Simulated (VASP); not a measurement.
Here is a VASP 6.6.1 calculation.

The input INCAR:

```
SYSTEM = Cs
ALGO = Normal ; EDIFF = 1E-7
ENCUT = 520 ; GGA = PE
ISIF = 2 ; ISMEAR = -1
LASPH = .TRUE. ; LCHARG = .FALSE.
LREAL = .FALSE. ; LWAVE = .FALSE.
NBANDS = 16 ; NELM = 60
PREC = Accurate ; SIGMA = 0.05
```

The input KPOINTS:

```
k-points
0
G
  12 12 6
  0 0 0
```

POSCAR

```
Cs
1.0
    5.5403548584      0.0000000000      0.0000000000
   -2.7701774292      4.7980880534      0.0000000000
    0.0000000000      0.0000000000      8.9670054016
Cs
2
Direct
    0.3333333333      0.6666666667      0.2500000000
    0.6666666667      0.3333333333      0.7500000000
```

Potentials or basis: VASP PAW PBE potentials, release 64 (Cs_sv).

Launch:

```sh
$ cat potpaw_PBE.64/Cs_sv/POTCAR > POTCAR
$ mpirun -np 1 vasp_std > vasp.out
```

Question: Estimate the pressure.

Answer: 0.0 GPa.

Question: Predict the band gap on the k mesh.

Answer: Zero (bands 9 and 10 overlap by 1.83 eV).

Caveat: spin-orbit coupling is left out, which moves the levels of the heavy elements.

Cost: the PBE single point behind this (2 atoms in its input) took 8 min on one MPI rank of Intel Xeon 8259CL. The host was shared, so the time is rough.
